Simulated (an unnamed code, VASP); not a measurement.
# Two plane-wave programs on WS3

```
CELL_PARAMETERS angstrom
5.02415 0.00000 0.00000
-2.51207 4.35104 0.00000
0.00000 0.00000 3.35591
ATOMIC_POSITIONS crystal
W 0.00000 0.00000 0.50000
S 0.50000 0.00000 0.50000
S 0.00000 0.50000 0.50000
S 0.50000 0.50000 0.50000
```

Alike in both runs: functional PBE; k mesh 4 × 4 × 3; occupations gaussian, width 0.15 eV; no spin polarisation.

The unnamed code relaxed the structure, and its values are those at the end. VASP's run is a single point on that final structure, the one shown.

|  | VASP | unnamed code |
| --- | --- | --- |
| version | VASP 6.6.1 | unnamed code |
| potentials or method | VASP PAW PBE potentials, release 64 (W_sv, S), cutoff 500 eV | scalar-relativistic, plane waves, PAW |
| valence electrons in the cell | 32 | 32 |

|  | VASP | unnamed code | unnamed code less VASP |
| --- | --- | --- | --- |
| gap on the k mesh at the Fermi level (eV) | none | none | - |
| pressure (GPa) | -0.1 | -0.1 | +0.04 |

A gap of «none» marks a metal or a gap that the smearing closes. The functional is the same, so the differences come from potentials, cutoffs and numerics.

The k mesh is coarse, so the values compare programs but aren't converged. Neither program's run includes spin-orbit coupling.

How long it took:

- unnamed code: 17 s of wall time on 1 thread of an Arm Neoverse V1, started by `dft run input.yaml --threads 1 --pin off --max-ram 2560MiB --backend cpu --events-out ev --progress --plain --runs-dir out`.

Each time is that of a single run on a host shared with other jobs, which can slow it. The unnamed code's time covers its whole relaxation, of 13 steps. The unnamed code was a development build. These times show the scale of the cost.
